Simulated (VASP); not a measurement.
# GaSb (Imm2) in VASP: relaxation of the atoms with LDA

Aim: the relaxation of the atoms of GaSb with LDA.

Everything below comes from runs of VASP 6.6.1. Logs are shortened: lines on timing, memory, paths and dates and some standing lists are left out, and cuts for length are marked.

### 1 The cell of the first run

It takes space group Imm2 (No. 44, orthorhombic). The conventional cell has a = 4.235 Å, b = 4.279 Å, c = 6.075 Å, α = 90.00°, β = 90.00°, γ = 90.00°. Ga (site symmetry mm2) has 4 Sb at 2.61 to 2.62 Å within 3.4 Å. Sb (site symmetry mm2) has 4 Ga at 2.61 to 2.62 Å within 3.4 Å.

### 2 Relaxation of the atoms, LDA (strained cell)

Input file INCAR:

```
PREC     = Accurate       # precision mode
ENCUT    = 450            # plane-wave cutoff, eV
EDIFF    = 1E-7           # SCF threshold, eV
ISMEAR   = 0              # smearing method
SIGMA    = 0.1            # smearing width, eV
LREAL    = F              # projectors in reciprocal space
LASPH    = T              # aspherical terms in the spheres
NELM     = 120            # most SCF steps
ALGO     = Normal         # electronic algorithm
ISIF     = 2              # what is computed and relaxed
LWAVE    = F              # write WAVECAR
LCHARG   = F              # write CHGCAR
GGA      = CA             # functional
IBRION   = 2              # ionic algorithm
NSW      = 60             # ionic steps
EDIFFG   = -0.002         # ionic threshold
GGA_COMPAT= F            
NELMIN   = 4
```

Input file KPOINTS:

```
Automatic mesh
0
Gamma
  10 10 10
```

Input file POSCAR:

```
GaSb
1.0
   -0.0155811950      3.0099446681      3.0374079963
    3.0099446681     -0.0155811950      3.0374079963
    2.9943634731      2.9943634731      0.0000000000
Ga Sb
1 1
Direct
   -0.0007942268     -0.0007942268      0.0007942268
    0.2507942268      0.2507942268      0.2492057732
```

Potentials or basis: VASP PAW LDA potentials, release 64 (Ga_d, Sb).

Run with:

```sh
> cat potpaw_LDA.64/Ga_d/POTCAR potpaw_LDA.64/Sb/POTCAR > POTCAR
> mpirun -np 1 vasp_std > vasp.out
```

OUTCAR:

```text
PREC = Accurate
   ENCUT = 450
   EDIFF = 1E-7
   ISMEAR = 0
   LREAL = F
   LASPH = T
   NELM = 120
   ISIF = 2
   GGA = CA
   IBRION = 2
   NSW = 60
   EDIFFG = -0.002
   NELMIN = 4

 ion  position               nearest neighbor table
   1  0.999  0.999  0.001-   2 2.61   2 2.61   2 2.62   2 2.62
   2  0.251  0.251  0.249-   1 2.61   1 2.61   1 2.62   1 2.62

  LATTYP: Found a body centered orthorhombic cell.
 ALAT       =     4.2346694343
 B/A-ratio  =     1.0104070165
 C/A-ratio  =     1.4345431413

  Lattice vectors:

 A1 = (   0.0155811950,  -3.0099446681,  -3.0374079963)
 A2 = (  -0.0155811950,   3.0099446681,  -3.0374079963)
 A3 = (   3.0099446681,  -0.0155811950,   3.0374079963)

Analysis of symmetry for initial positions (statically):
=====================================================================
 Subroutine PRICEL returns:
 Original cell was already a primitive cell.

 Routine SETGRP: Setting up the symmetry group for a
 body centered orthorhombic supercell.

 Subroutine GETGRP returns: Found  4 space group operations
 (whereof  4 operations were pure point group operations)
 out of a pool of  8 trial point group operations.

The static configuration has the point symmetry C_2v.

Analysis of symmetry for dynamics (positions and initial velocities):
=====================================================================
 Subroutine PRICEL returns:
 Original cell was already a primitive cell.

 Routine SETGRP: Setting up the symmetry group for a
 body centered orthorhombic supercell.

 Subroutine GETGRP returns: Found  4 space group operations
 (whereof  4 operations were pure point group operations)
 out of a pool of  8 trial point group operations.

The dynamic configuration has the point symmetry C_2v.

 Subroutine INISYM returns: Found  4 space group operations
 (whereof  4 operations are pure point group operations),
 and found     1 'primitive' translations

----------------------------------------------------------------------------------------

                                     Primitive cell

  volume of cell :      55.0349

  direct lattice vectors                    reciprocal lattice vectors
    -0.015581195  3.009944668  3.037407996    -0.165260527  0.165260527  0.164614040
     3.009944668 -0.015581195  3.037407996     0.165260527 -0.165260527  0.164614040
     2.994363473  2.994363473  0.000000000     0.166980396  0.166980396 -0.164614040

  length of vectors
[... 93 lines left out ...]
   NELECT =      18.0000    total number of electrons
   NUPDOWN=      -1.0000    fix difference up-down
   EMIN   =  10.00;   EMAX   =-10.00  energy-range for DOS
   EFERMI =   0.00;   METHOD = LEGACY
   ISMEAR =     0;   SIGMA  =   0.10  broadening in eV -4-tet -1-fermi 0-gaus
   EFERMI_NEDOS =   21; number of points for ismear=-14 and -15
   IALGO  =     38    algorithm
   IMIX   =      4    mixing-type and parameters
     AMIX     =   0.40;   BMIX     =  1.00
     AMIX_MAG =   1.60;   BMIX_MAG =  1.00
  volume/ion in A,a.u.               =      27.52       185.70
  Fermi-wavevector in a.u.,A,eV,Ry     =   1.127940  2.131498 17.310007  1.272250
  Thomas-Fermi vector in A             =   2.264629
   LORBIT       =      0    0 simple, 1 ext, 2 COOP (PROOUT), +10 PAW based schemes
   GGA     = CA    functional components
   LHFCALC =     F    Hartree Fock is set to
   AEXX    =    0.0000 exact exchange contribution
   IVDW    =     0    specifies the selected vdW correction
   LEPSILON=     F    determine dielectric tensor
   LRPA    =     F    only Hartree local field effects (RPA)
 conjugate gradient relaxation of ions
 non-spin polarized calculation
 Gauss-broadening in eV      SIGMA  =   0.10
  energy-cutoff  :      450.00
  volume of cell :       55.03
 maximum number of plane-waves:      1243
 NGX is ok and might be reduce to    30
   NGX = 15   NGY = 15   NGZ = 15

 number of electron      17.9999986 magnetization

 Free energy of the ion-electron system (eV)
  ---------------------------------------------------
  ext. energy  EPLUGINS =         0.00000000
  ---------------------------------------------------
  free energy    TOTEN  =        -8.67001772 eV

  energy without entropy =       -8.66991265  energy(sigma->0) =       -8.66996518

 E-fermi :   5.2092     XC(G=0):  -9.5675

 val. band max:        5.1579869958   @ k =   0.0000   0.0000   0.0000
 cond. band min:       5.2523025736   @ k =   0.0000   0.0000   0.0000
 fundamental gap:      0.0943155778
 Fermi energy:         5.2091672977

 k-point     1 :       0.0000    0.0000    0.0000
  band No.  band energies     occupation
      1     -10.1340      2.00000
      2     -10.1331      2.00000
      3     -10.1328      2.00000
      4     -10.0781      2.00000
      5     -10.0774      2.00000
      6      -6.7031      2.00000
      7       5.0530      1.97280
      8       5.0672      1.95530
      9       5.1580      1.53081
     10       5.2523      0.54185
     11       7.7801      0.00000
     12       7.8536      0.00000
     13       7.8676      0.00000
[... 354 lines left out ...]
  band No.  band energies     occupation
      1     -10.1742      2.00000
      2     -10.1118      2.00000
      3     -10.1115      2.00000
      4     -10.0869      2.00000
      5     -10.0751      2.00000
      6      -5.0259      2.00000
      7      -0.6653      2.00000
      8       2.4325      2.00000
      9       2.8794      2.00000
     10       6.3011      0.00000
     11       7.2864      0.00000
     12      11.3476      0.00000
     13      11.8803      0.00000

 [... further k-points ...]

------------------------ aborting loop because EDIFF is reached ----------------------------------------

  FORCE on cell =-STRESS in cart. coord.  units (eV):
  Direction    XX          YY          ZZ          XY          YZ          ZX
  --------------------------------------------------------------------------------------
  -------------------------------------------------------------------------------------
  Total        0.1977620      0.1977620      0.0472876      0.1508463      0.0000000      0.0000000
  in kB        5.7572490      5.7572490      1.3766360      4.3914383      0.0000000      0.0000000
  external PRESSURE =       4.2970447 kB  Pullay stress =       0.0000000 kB

 VOLUME and BASIS-vectors are now :
 -----------------------------------------------------------------------------
  energy-cutoff  :      450.00
  volume of cell :       55.03
      direct lattice vectors                 reciprocal lattice vectors
    -0.015581195  3.009944668  3.037407996    -0.165260527  0.165260527  0.164614040
     3.009944668 -0.015581195  3.037407996     0.165260527 -0.165260527  0.164614040
     2.994363473  2.994363473  0.000000000     0.166980396  0.166980396 -0.164614040

 POSITION                                       TOTAL-FORCE (eV/Angst)
 -----------------------------------------------------------------------------------
      2.99436      2.99436      6.06999         0.000000      0.000000      0.001232
      1.49718      1.49718      1.52353        -0.000000     -0.000000     -0.001232
 -----------------------------------------------------------------------------------
    total drift:                               -0.000000     -0.000000     -0.000333

  FREE ENERGIE OF THE ION-ELECTRON SYSTEM (eV)
  ---------------------------------------------------
  free  energy   TOTEN  =        -8.6700177153 eV

  energy  without entropy=       -8.6699126496  energy(sigma->0) =       -8.66996518

 reached required accuracy - stopping structural energy minimisation
```

OSZICAR:

```text
N       E                     dE             d eps       ncg     rms          rms(c)
DAV:   1     0.748267949391E+02    0.74827E+02   -0.83087E+03  4486   0.158E+03
DAV:   2    -0.328928947322E+01   -0.78116E+02   -0.75929E+02  4966   0.296E+02
DAV:   3    -0.870220232658E+01   -0.54129E+01   -0.53809E+01  5466   0.704E+01
DAV:   4    -0.879798339026E+01   -0.95781E-01   -0.95744E-01  5178   0.106E+01
DAV:   5    -0.880062211148E+01   -0.26387E-02   -0.26387E-02  5655   0.155E+00    0.346E+00
DAV:   6    -0.870757758181E+01    0.93045E-01   -0.86031E-02  6016   0.522E+00    0.202E+00
DAV:   7    -0.867022087991E+01    0.37357E-01   -0.65701E-02  4924   0.220E+00    0.302E-01
DAV:   8    -0.866994869475E+01    0.27219E-03   -0.51295E-03  5527   0.104E+00    0.953E-02
DAV:   9    -0.867001868526E+01   -0.69991E-04   -0.37907E-04  4956   0.186E-01    0.349E-02
DAV:  10    -0.867001447797E+01    0.42073E-05   -0.18548E-05  5450   0.399E-02    0.116E-02
DAV:  11    -0.867001773109E+01   -0.32531E-05   -0.40473E-06  4978   0.204E-02    0.427E-03
DAV:  12    -0.867001771527E+01    0.15822E-07   -0.16430E-07  3755   0.368E-03
   1 F= -.86700177E+01 E0= -.86699652E+01  d E =-.867002E+01
```

CONTCAR:

```text
GaSb
   1.00000000000000
    -0.0155811950000000    3.0099446681000002    3.0374079962999998
     3.0099446681000002   -0.0155811950000000    3.0374079962999998
     2.9943634731000000    2.9943634731000000    0.0000000000000000
  Ga              Sb
     1     1
Direct
     0.9992057732000035    0.9992057732000035    0.0007942267999965
     0.2507942267999965    0.2507942267999965    0.2492057732000035

  0.00000000E+00  0.00000000E+00  0.00000000E+00
  0.00000000E+00  0.00000000E+00  0.00000000E+00
```

Run time: 2 min. Hardware: 1 thread of Intel Xeon 8259CL, shared host; peak memory 0.24 GiB.

What came out:

| Property | Result |
| --- | --- |
| Free energy | -8.6700 eV |
| Pressure after relaxing | 0.4 GPa |
| Band gap on the k mesh | 0.09 eV |

Final structure:
```
Ga Sb
1.0
    -0.01558    3.00994    3.03741
     3.00994   -0.01558    3.03741
     2.99436    2.99436    0.00000
Ga Sb
1 1
Direct
  0.99921 0.99921 0.00079
  0.25079 0.25079 0.24921
```

Caveat: the cell differs from its parent crystal (strained cell); semilocal functionals underestimate gaps, and a narrow one can read as zero; spin-orbit coupling is left out, which moves the levels of the heavy elements. A k mesh can miss the band edges.
